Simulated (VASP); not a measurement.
A run of VASP 6.6.1 is set up as follows.

Contents of POSCAR:

```
NiSO
1.0
    3.4144091255      0.0000000000      0.0000000000
   -1.7072045627      2.9569650416      0.0000000000
    0.0000000000      0.0000000000     29.0965856008
Ni O S
1 1 1
Direct
    0.3333333333      0.6666666667      0.3093960153
    0.6666666667      0.3333333333      0.3383774524
    0.6666666667      0.3333333333      0.2801704626
```

Contents of INCAR.step1:

```
SYSTEM = NiSO
ALGO     = Normal         ! electronic algorithm
DIPOL    = 0.5 0.5 0.309
EDIFF    = 1E-5           ! SCF threshold, eV
ENCUT    = 520            ! plane-wave cutoff, eV
GGA      = PE             ! functional
IDIPOL   = 3            
ISIF     = 2              ! what is computed and relaxed
ISMEAR   = 0              ! smearing method
LASPH    = .True.         ! aspherical terms in the spheres
LCHARG   = .False.        ! write CHGCAR
LDIPOL   = .True.       
LREAL    = .False.        ! projectors in reciprocal space
LWAVE    = .True.         ! write WAVECAR
NBANDS   = 18             ! bands
NELM     = 80             ! most SCF steps
PREC     = Accurate       ! precision mode
SIGMA    = 0.01           ! smearing width, eV
```

The input INCAR.step2:

```
SYSTEM = NiSO
AEXX     = 0.25           ! exact-exchange fraction
ALGO     = Normal         ! electronic algorithm
DIPOL    = 0.5 0.5 0.309
EDIFF    = 1E-6           ! SCF threshold, eV
ENCUT    = 520            ! plane-wave cutoff, eV
IDIPOL   = 3            
ISIF     = 2              ! what is computed and relaxed
ISMEAR   = 0              ! smearing method
ISTART   = 1            
LASPH    = .True.         ! aspherical terms in the spheres
LCHARG   = .False.        ! write CHGCAR
LDIPOL   = .True.       
LHFCALC  = .True.         ! exact exchange
LMIXTAU  = .True.       
LREAL    = .False.        ! projectors in reciprocal space
LWAVE    = .False.        ! write WAVECAR
METAGGA  = R2SCAN         ! meta-GGA
NBANDS   = 18             ! bands
NELM     = 80             ! most SCF steps
PREC     = Accurate       ! precision mode
PRECFOCK = Normal       
SIGMA    = 0.01           ! smearing width, eV
```

KPOINTS

```
k-points
0
Gamma
  6 6 1
  0 0 0
```

Potentials or basis: VASP PAW PBE potentials, release 64 (Ni, O, S).

Command:

```bash
$ cat potpaw_PBE.64/Ni/POTCAR potpaw_PBE.64/O/POTCAR potpaw_PBE.64/S/POTCAR > POTCAR
$ cp INCAR.step1 INCAR
$ mpirun -np 1 vasp_std > vasp.out
$ cp INCAR.step2 INCAR
$ mpirun -np 1 vasp_std > vasp.out
```

(1) Predict the band gap on the k mesh.

(2) Predict the largest force.

## Answers

(1) 0.81 eV (least direct gap 1.16 eV).

(2) 1.130 eV/Å.

Caveat: the PAW data sets were made with another functional, which shifts forces and pressure a little; the run has no spin polarisation.

The r2SCAN0 single point behind this (3 atoms in its input) took 17 min of wall time on one MPI rank of Intel Xeon 6975P-C (Granite Rapids). The host was shared with other jobs.
